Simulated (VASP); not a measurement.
# Al (Fm-3m) in VASP: notebook

Al is run at these levels: PBE+D3(BJ); tasks: single point.

All numbers are computed with VASP 6.6.1; they aren't measurements. Logs are shortened: lines on timing, memory, paths and dates and some standing lists are left out, and cuts for length are marked.

### 1 The cell of the first run

The structure is cubic, space group Fm-3m (No. 225). The conventional cell has a = 4.335 Å, b = 4.335 Å, c = 4.335 Å, α = 90.00°, β = 90.00°, γ = 90.00°. Al (site symmetry m-3m) has 12 Al at 3.07 Å within 4.0 Å.

### 2 Single point, PBE+D3(BJ)

Contents of INCAR:

```
  ALGO = Normal
  EDIFF = 1E-6
  ENCUT = 520
  GGA = PE
  ISIF = 2
  ISMEAR = 0
  IVDW = 12
  LASPH = T
  LCHARG = F
  LREAL = F
  LWAVE = F
  NBANDS = 8
  NELM = 100
  PREC = Accurate
  SIGMA = 0.1
```

Contents of KPOINTS:

```
k-points
0
Gamma
  8 8 8
```

Contents of POSCAR:

```
Al
1.0
    0.0000000000      2.1676201200      2.1676201200
    2.1676201200      0.0000000000      2.1676201200
    2.1676201200      2.1676201200      0.0000000000
Al
1
Direct
    0.0000000000      0.0000000000      0.0000000000
```

Potentials or basis: VASP PAW PBE potentials, release 64 (Al).

The run is started by

```
> cat potpaw_PBE.64/Al/POTCAR > POTCAR
> mpirun -np 1 vasp_std > vasp.out
```

OUTCAR:

```text
EDIFF = 1E-6
   ENCUT = 520
   GGA = PE
   ISIF = 2
   ISMEAR = 0
   IVDW = 12
   LASPH = T
   LREAL = F
   NELM = 100
   PREC = Accurate
 IVDW          = 12

 ion  position               nearest neighbor table
   1  0.000  0.000  0.000-

  LATTYP: Found a face centered cubic cell.
 ALAT       =     4.3352402400

  Lattice vectors:

 A1 = (   0.0000000000,   2.1676201200,   2.1676201200)
 A2 = (   2.1676201200,   0.0000000000,   2.1676201200)
 A3 = (   2.1676201200,   2.1676201200,   0.0000000000)

Analysis of symmetry for initial positions (statically):
=====================================================================
 Subroutine PRICEL returns:
 Original cell was already a primitive cell.

 Routine SETGRP: Setting up the symmetry group for a
 face centered cubic supercell.

 Subroutine GETGRP returns: Found 48 space group operations
 (whereof 48 operations were pure point group operations)
 out of a pool of 48 trial point group operations.

The static configuration has the point symmetry O_h .

Analysis of symmetry for dynamics (positions and initial velocities):
=====================================================================
 Subroutine PRICEL returns:
 Original cell was already a primitive cell.

 Routine SETGRP: Setting up the symmetry group for a
 face centered cubic supercell.

 Subroutine GETGRP returns: Found 48 space group operations
 (whereof 48 operations were pure point group operations)
 out of a pool of 48 trial point group operations.

The dynamic configuration has the point symmetry O_h .

 Subroutine INISYM returns: Found 48 space group operations
 (whereof 48 operations are pure point group operations),
 and found     1 'primitive' translations

----------------------------------------------------------------------------------------

                                     Primitive cell

  volume of cell :      20.3695

  direct lattice vectors                    reciprocal lattice vectors
     0.000000000  2.167620120  2.167620120    -0.230667724  0.230667724  0.230667724
     2.167620120  0.000000000  2.167620120     0.230667724 -0.230667724  0.230667724
     2.167620120  2.167620120  0.000000000     0.230667724  0.230667724 -0.230667724

  length of vectors
     3.065477772  3.065477772  3.065477772     0.399528218  0.399528218  0.399528218

  position of ions in fractional coordinates (direct lattice)
     0.000000000  0.000000000  0.000000000

  ion indices of the primitive-cell ions
   primitive index   ion index
                 1           1

----------------------------------------------------------------------------------------

 KPOINTS: k-points

Automatic generation of k-mesh.
 Grid dimensions read from file:
 generate k-points for:    8    8    8

 Generating k-lattice:

  Cartesian coordinates                     Fractional coordinates (reciprocal lattice)
    -0.028833466  0.028833466  0.028833466     0.125000000  0.000000000  0.000000000
     0.028833466 -0.028833466  0.028833466     0.000000000  0.125000000  0.000000000
     0.028833466  0.028833466 -0.028833466     0.000000000  0.000000000  0.125000000

  Length of vectors
     0.049941027  0.049941027  0.049941027

  Shift w.r.t. Gamma in fractional coordinates (k-lattice)
     0.000000000  0.000000000  0.000000000

 Subroutine IBZKPT returns following result:
 ===========================================

 Found     29 irreducible k-points:

 Following reciprocal coordinates:
            Coordinates               Weight
  0.000000  0.000000  0.000000      1.000000
  0.125000  0.000000  0.000000      8.000000
  0.250000  0.000000  0.000000      8.000000
  0.375000  0.000000  0.000000      8.000000
  0.500000  0.000000  0.000000      4.000000
  0.125000  0.125000  0.000000      6.000000
[... 16 lines left out ...]
  0.500000  0.250000  0.125000     48.000000
 -0.375000  0.250000  0.125000     24.000000
 [... further k-points ...]
   k-points           NKPTS =     29   k-points in BZ     NKDIM =     29   number of bands    NBANDS=      8
   number of dos      NEDOS =    301   number of ions     NIONS =      1
   total plane-waves  NPLWV =  13824
   dimension x,y,z NGX =    24 NGY =   24 NGZ =   24
   dimension x,y,z NGXF=    48 NGYF=   48 NGZF=   48
   ions per type =               1
   NGX,Y,Z   is equivalent  to a cutoff of  13.02, 13.02, 13.02 a.u.
   NGXF,Y,Z  is equivalent  to a cutoff of  26.03, 26.03, 26.03 a.u.
 SYSTEM =  unknown system
   PREC   = accura    normal or accurate (medium, high low for compatibility)
   ISTART =      0    job   : 0-new  1-cont  2-samecut
   ICHARG =      2    charge: 1-file 2-atom 10-const
   ISPIN  =      1    spin polarized calculation?
   LNONCOLLINEAR =      F non collinear calculations
   LSORBIT =      F    spin-orbit coupling
   LASPH  =      T    aspherical Exc in radial PAW
   ENCUT  =  520.0 eV  38.22 Ry    6.18 a.u.   5.70  5.70  5.70*2*pi/ulx,y,z
   NELM   =    100;   NELMIN=  2; NELMDL= -5     # of ELM steps
   EDIFF  = 0.1E-05   stopping-criterion for ELM
   LREAL  =      F    real-space projection
   EDIFFG = 0.1E-04   stopping-criterion for IOM
   NSW    =      0    number of steps for IOM
   IBRION =     -1    ionic relax: 0-MD 1-quasi-New 2-CG
   NFREE  =      0    steps in history (QN), initial steepest desc. (CG)
   ISIF   =      2    stress and relaxation
   ISYM   =      2    0-nonsym 1-usesym 2-fastsym
   POTIM  = 0.5000    time-step for ionic-motion
   TEBEG  =    0.0;   TEEND  =   0.0 temperature during run
   PSTRESS=    0.0 pullay stress
   NELECT =       3.0000    total number of electrons
   NUPDOWN=      -1.0000    fix difference up-down
   EMIN   =  10.00;   EMAX   =-10.00  energy-range for DOS
   EFERMI =   0.00;   METHOD = LEGACY
   ISMEAR =     0;   SIGMA  =   0.10  broadening in eV -4-tet -1-fermi 0-gaus
   EFERMI_NEDOS =   21; number of points for ismear=-14 and -15
   IALGO  =     38    algorithm
   IMIX   =      4    mixing-type and parameters
     AMIX     =   0.40;   BMIX     =  1.00
     AMIX_MAG =   1.60;   BMIX_MAG =  1.00
  volume/ion in A,a.u.               =      20.37       137.46
  Fermi-wavevector in a.u.,A,eV,Ry     =   0.864547  1.633757 10.169566  0.747442
  Thomas-Fermi vector in A             =   1.982660
   LORBIT       =      0    0 simple, 1 ext, 2 COOP (PROOUT), +10 PAW based schemes
   GGA     = PE    functional components
   LHFCALC =     F    Hartree Fock is set to
   AEXX    =    0.0000 exact exchange contribution
   IVDW    =    12    specifies the selected vdW correction
   LEPSILON=     F    determine dielectric tensor
   LRPA    =     F    only Hartree local field effects (RPA)
 non-spin polarized calculation
 Gauss-broadening in eV      SIGMA  =   0.10
  energy-cutoff  :      520.00
  volume of cell :       20.37
 maximum number of plane-waves:       568
   NGX = 11   NGY = 11   NGZ = 11

 number of electron       3.0000000 magnetization

 Free energy of the ion-electron system (eV)
  ---------------------------------------------------
  ext. energy  EPLUGINS =         0.00000000
  ---------------------------------------------------
  free energy    TOTEN  =        -3.58488829 eV

  energy without entropy =       -3.58187449  energy(sigma->0) =       -3.58338139

 E-fermi :   6.0100     XC(G=0):  -9.4561

 val. band max:        6.0082009736   @ k =  -0.2500   0.5000   0.2500
 cond. band min:       6.1063737414   @ k =   0.5000   0.2500   0.1250
 fundamental gap:      0.0981727679
 Fermi energy:         6.0100290410

 k-point     1 :       0.0000    0.0000    0.0000
  band No.  band energies     occupation
      1      -3.7893      2.00000
      2      17.4875      0.00000
      3      17.4875      0.00000
      4      17.4875      0.00000
      5      17.5332      0.00000
      6      17.5332      0.00000
      7      17.5332      0.00000
      8      20.9963      0.00000

 k-point     2 :       0.1250    0.0000    0.0000
  band No.  band energies     occupation
      1      -3.4208      2.00000
      2      13.2882      0.00000
      3      16.1323      0.00000
      4      16.1323      0.00000
      5      18.6792      0.00000
      6      19.3237      0.00000
      7      19.3237      0.00000
      8      21.8264      0.00000

 k-point     3 :       0.2500    0.0000    0.0000
  band No.  band energies     occupation
      1      -2.3204      2.00000
      2       8.9906      0.00000
      3      15.3650      0.00000
      4      15.3650      0.00000
      5      18.4275      0.00000
      6      18.9033      0.00000
      7      18.9033      0.00000
      8      22.5164      0.00000

 k-point     4 :       0.3750    0.0000    0.0000
  band No.  band energies     occupation
      1      -0.5035      2.00000
      2       5.1997      2.00000
      3      15.1890      0.00000
      4      15.1890      0.00000
      5      17.2815      0.00000
      6      17.2815      0.00000
      7      18.4653      0.00000
      8      20.7311      0.00000

 k-point     5 :       0.5000    0.0000    0.0000
  band No.  band energies     occupation
      1       1.8468      2.00000
      2       2.1857      2.00000
      3      15.3319      0.00000
      4      15.3319      0.00000
      5      16.5100      0.00000
      6      16.5100      0.00000
      7      18.7633      0.00000
      8      19.8064      0.00000

 k-point     6 :       0.1250    0.1250    0.0000
  band No.  band energies     occupation
      1      -3.2981      2.00000
      2      14.5489      0.00000
      3      14.5489      0.00000
      4      15.3977      0.00000
      5      16.4222      0.00000
      6      19.1440      0.00000
      7      21.1299      0.00000
      8      21.1299      0.00000

 k-point     7 :       0.2500    0.1250    0.0000
  band No.  band energies     occupation
      1      -2.4421      2.00000
      2      10.6500      0.00000
      3      13.5829      0.00000
      4      14.9770      0.00000
      5      16.1109      0.00000
      6      18.2473      0.00000
      7      21.6527      0.00000
      8      21.8381      0.00000

 k-point     8 :       0.3750    0.1250    0.0000
  band No.  band energies     occupation
      1      -0.8644      2.00000
      2       6.7008      0.00000
      3      13.2573      0.00000
      4      13.8340      0.00000
      5      15.0529      0.00000
      6      20.2223      0.00000
      7      20.5447      0.00000
      8      22.0637      0.00000

 k-point     9 :       0.5000    0.1250    0.0000
  band No.  band energies     occupation
      1       1.4068      2.00000
      2       3.3311      2.00000
      3      12.4962      0.00000
      4      13.5692      0.00000
      5      15.3268      0.00000
      6      18.9112      0.00000
      7      20.8533      0.00000
      8      22.7776      0.00000

 k-point    10 :      -0.3750    0.1250    0.0000
  band No.  band energies     occupation
      1       0.5767      2.00000
      2       4.3803      2.00000
      3      11.7333      0.00000
      4      14.4988      0.00000
      5      16.3426      0.00000
      6      18.2159      0.00000
      7      20.3608      0.00000
      8      23.3909      0.00000
[... 78 lines left out ...]
 k-point    18 :       0.3750    0.3750    0.0000
  band No.  band energies     occupation
      1       0.5793      2.00000
      2       8.1586      0.00000
      3      11.1063      0.00000
      4      11.1063      0.00000
      5      11.6507      0.00000
      6      13.8017      0.00000
      7      27.0165      0.00000
      8      28.0209      0.00000

 k-point    19 :       0.5000    0.3750    0.0000
  band No.  band energies     occupation
      1       2.3540      2.00000
      2       6.2054      0.00572
      3       7.9322      0.00000
      4      10.9981      0.00000
      5      12.4976      0.00000
      6      15.7157      0.00000
      7      26.2173      0.00000
      8      27.9188      0.00000

 k-point    20 :      -0.3750    0.3750    0.0000
  band No.  band energies     occupation
      1       4.4710      2.00000
      2       4.7849      2.00000
      3       5.3441      2.00000
      4      11.5363      0.00000
      5      13.1900      0.00000
      6      19.5386      0.00000
      7      24.9621      0.00000
      8      25.7222      0.00000

 k-point    21 :       0.5000    0.5000    0.0000
  band No.  band energies     occupation
      1       3.5520      2.00000
      2       4.3251      2.00000
      3      10.6745      0.00000
      4      10.6745      0.00000
      5      11.1672      0.00000
      6      13.3465      0.00000
      7      28.3837      0.00000
      8      29.6927      0.00000

 k-point    22 :       0.3750    0.2500    0.1250
  band No.  band energies     occupation
      1      -1.3478      2.00000
      2       9.5194      0.00000
      3      10.3090      0.00000
      4      13.5314      0.00000
      5      16.8391      0.00000
      6      17.7907      0.00000
      7      20.8295      0.00000
      8      23.6616      0.00000

 k-point    23 :       0.5000    0.2500    0.1250
  band No.  band energies     occupation
      1       0.4592      2.00000
      2       6.1064      0.17303
      3       9.8624      0.00000
      4      11.6685      0.00000
      5      17.1421      0.00000
      6      18.9528      0.00000
      7      20.7747      0.00000
      8      24.2179      0.00000

 k-point    24 :      -0.3750    0.2500    0.1250
  band No.  band energies     occupation
      1       2.8180      2.00000
      2       3.1030      2.00000
      3      10.2879      0.00000
      4      10.5611      0.00000
      5      17.4251      0.00000
      6      18.1450      0.00000
      7      23.4725      0.00000
      8      24.0057      0.00000

 [... further k-points ...]

------------------------ aborting loop because EDIFF is reached ----------------------------------------

 Edisp (eV)   -0.27067

 E8    (eV) :    -0.1208

  FORCE on cell =-STRESS in cart. coord.  units (eV):
  Direction    XX          YY          ZZ          XY          YZ          ZX
  --------------------------------------------------------------------------------------
  -------------------------------------------------------------------------------------
  Total      -1.58787    -1.58787    -1.58787     0.00000    -0.00000    -0.00000
  in kB    -124.89495  -124.89495  -124.89495     0.00000    -0.00000    -0.00000
  external pressure =     -124.89 kB  Pullay stress =        0.00 kB

 VOLUME and BASIS-vectors are now :
 -----------------------------------------------------------------------------
  energy-cutoff  :      520.00
  volume of cell :       20.37
      direct lattice vectors                 reciprocal lattice vectors
     0.000000000  2.167620120  2.167620120    -0.230667724  0.230667724  0.230667724
     2.167620120  0.000000000  2.167620120     0.230667724 -0.230667724  0.230667724
     2.167620120  2.167620120  0.000000000     0.230667724  0.230667724 -0.230667724

 POSITION                                       TOTAL-FORCE (eV/Angst)
 -----------------------------------------------------------------------------------
      0.00000      0.00000      0.00000        -0.000000     -0.000000      0.000000
 -----------------------------------------------------------------------------------
    total drift:                                0.000000     -0.000000      0.000000

  FREE ENERGIE OF THE ION-ELECTRON SYSTEM (eV)
  ---------------------------------------------------
  free  energy   TOTEN  =        -3.8555569415 eV

  energy  without entropy=       -3.8525431358  energy(sigma->0) =       -3.85405004
```

It took 2.2 s on 1 thread of Intel Xeon Platinum 8488C (Sapphire Rapids), shared host; peak memory 0.14 GiB.

Results:

```
Free energy                : -3.8556 eV
Pressure                   : -12.5 GPa
Dispersion energy per atom : -0.271 eV
```

Levels at points of the mesh, in eV from the Fermi level:
```tsv
k point	band 1	band 2	band 3	band 4	band 5
(0.00, 0.00, 0.00)	-9.80	11.48	11.48	11.48	11.52
(0.50, 0.00, 0.00)	-4.16	-3.82	9.32	9.32	10.50
(0.50, 0.50, 0.00)	-2.46	-1.68	4.66	4.66	5.16
```

Caveat: pairwise dispersion overbinds metals, which lowers pressure and volume.

### 3 Single point, PBE+D3(BJ)

This run uses another cell than the first one, of 15.79 Å³/atom, 0.775 times its volume.

Contents of INCAR:

```
  PREC = Accurate
  ENCUT = 520
  EDIFF = 1E-6
  ISMEAR = 0
  SIGMA = 0.1
  LREAL = F
  LASPH = T
  NELM = 100
  ALGO = Normal
  ISIF = 2
  LWAVE = F
  LCHARG = F
  GGA = PE
  IVDW = 12
  NBANDS = 8
```

Contents of KPOINTS:

```
Automatic mesh
0
Gamma
  18 18 18
```

Contents of POSCAR:

```
Al
1.0
    0.0000000000      1.9910392944      1.9910392944
    1.9910392944      0.0000000000      1.9910392944
    1.9910392944      1.9910392944      0.0000000000
Al
1
Direct
    0.0000000000      0.0000000000      0.0000000000
```

Potentials or basis: VASP PAW PBE potentials, release 64 (Al).

The run is started by

```
> cat potpaw_PBE.64/Al/POTCAR > POTCAR
> mpirun -np 1 vasp_std > vasp.out
```

Run time: 8.9 s. Hardware: 1 thread of Intel Xeon Platinum 8488C (Sapphire Rapids), shared host; peak memory 0.15 GiB.

It converged, with:

```
Free energy                : -4.0888 eV
Pressure                   : 0.0 GPa
Dispersion energy per atom : -0.352 eV
```

Levels at points of the mesh, in eV from the Fermi level:
| k point | band 1 | band 2 | band 3 | band 4 |
| --- | --- | --- | --- | --- |
| (0.00, 0.00, 0.00) | -11.44 | 12.87 | 12.87 | 12.87 |
| (0.50, 0.00, 0.00) | -4.77 | -4.44 | 11.67 | 11.67 |
| (0.50, 0.50, 0.00) | -3.03 | -1.61 | 5.27 | 5.81 |

Caveat: pairwise dispersion overbinds metals, which lowers pressure and volume.
